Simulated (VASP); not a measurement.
## KCl: relaxation of volume and atoms at fixed shape with LDA

Crystal: KCl.

```
K Cl
1.0
     0.00000    3.14647    3.14647
     3.14647    0.00000    3.14647
     3.14647    3.14647    0.00000
K Cl
1 1
Direct
  0.00000 0.00000 0.00000
  0.50000 0.50000 0.50000
```

```yaml
Program: VASP 6.6.1
Task: relaxation of volume and atoms at fixed shape
Functional: LDA
Potentials_or_basis: VASP PAW LDA potentials, release 64 (K_sv, Cl)
Cutoff: 500 eV
k_mesh: 6 × 6 × 6
Occupations: fermi-dirac, width 0.01 eV
Spin: no spin polarisation
Dipole_correction: no
Further_INCAR_settings: ALGO = Normal; EDIFF = 1e-07; IBRION = 2; EDIFFG = -0.03; NSW = 60; ISIF = 8
```

| Property | Result |
| --- | --- |
| Relaxed volume | 28.27 Å³/atom |
| Relaxed cell | a = 4.308 Å, b = 4.308 Å, c = 4.308 Å, α = 60.00°, β = 60.00°, γ = 60.00° |
| Space group after relaxing (to 0.1 Å) | Fm-3m (No. 225) |
| Energy gained by relaxing | 19.9 meV/atom |
| Ionic steps | 3 |
| Pressure after relaxing | -0.1 GPa |
| Band gap on the k mesh | 5.09 eV |

Step by step:
| step | energy change (eV) | largest force (eV/Å) | pressure (GPa) | volume (Å³) |
| --- | --- | --- | --- | --- |
| 1 | 0.0000 | 0.0000 | -1.93 | 62.30 |
| 2 | -0.0310 | 0.0000 | -1.01 | 58.98 |
| 3 | -0.0398 | 0.0000 | -0.10 | 56.54 |

Final structure:
```
K Cl
1.0
     0.00000    3.04623    3.04623
     3.04623    0.00000    3.04623
     3.04623    3.04623    0.00000
K Cl
1 1
Direct
  0.00000 0.00000 0.00000
  0.50000 0.50000 0.50000
```

Levels at points of the mesh, in eV from the valence-band top:
```csv
k point,band 4,band 5,band 6,band 7,band 8,band 9,band 10,band 11,band 12
"(0.00, 0.00, 0.00)",-10.32,-10.32,0.00,0.00,0.00,5.09,8.11,8.11,8.11
"(0.50, 0.00, 0.00)",-10.33,-10.00,-1.32,-0.44,-0.44,7.46,8.63,10.58,10.58
"(0.50, 0.50, 0.00)",-10.41,-10.41,-0.76,-0.25,-0.25,6.05,8.42,10.22,10.23
```

Run time: 21 s on 1 thread of Intel Xeon 8481C, with other jobs on the host, peak memory 0.16 GiB.

LDA usually gives volumes a few per cent too small. Zero-point motion and thermal expansion aren't in these numbers.
